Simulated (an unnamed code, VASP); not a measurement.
## Two plane-wave programs on Fe3N

```
Fe N
1.0
     4.78900    0.00000    0.00000
    -2.39450    4.14740    0.00000
     0.00000    0.00000    4.41000
Fe N
6 2
Direct
  0.33330 0.33330 0.00000
  0.66670 0.00000 0.00000
  0.00000 0.66670 0.00000
  0.66670 0.66670 0.50000
  0.00000 0.33330 0.50000
  0.33330 0.00000 0.50000
  0.33333 0.66667 0.25000
  0.66667 0.33333 0.75000
```

Alike in both runs: task single point; functional LDA; k mesh 5 × 5 × 5; occupations gaussian, width 0.03 eV; collinear spin; Hubbard terms Fe d U = 4.9 eV.

|  | VASP | unnamed code |
| --- | --- | --- |
| version | VASP 6.6.1 | unnamed code |
| potentials or method | VASP PAW LDA potentials, release 64 (Fe, N) | PAW, plane waves, scalar-relativistic |
| plane-wave cutoff (eV) | 520 | 420 |
| valence electrons in the cell | 58 | 106 |

```tsv
	VASP	unnamed code	unnamed code less VASP
pressure (GPa)	1.7	7.8	+6.11
traceless stress, the component that is largest in VASP (GPa)	4.04	2.96	-1.086
rms of the force components (eV/Å)	0.267	0.263	-0.0032
net moment per atom (μB)	0.74	0.75	+0.005
size of the moment on the site where the two differ most (μB)	3.05	2.60	-0.456
```

LDA's correlation is that of Perdew and Zunger in VASP and of Perdew and Wang (1992) in the unnamed code. Site moments also hang on the region over which each program counts them. The programs project onto different local orbitals, so the same U acts differently, and such runs can settle in different states. Atom by atom the forces differ by 0.158 eV/Å (rms over components). VASP's potentials hold 58 valence electrons a cell and the unnamed code's 106, so a difference there can come from the potentials and not from the codes. The unnamed code's warnings: filled band counts differ across k points.
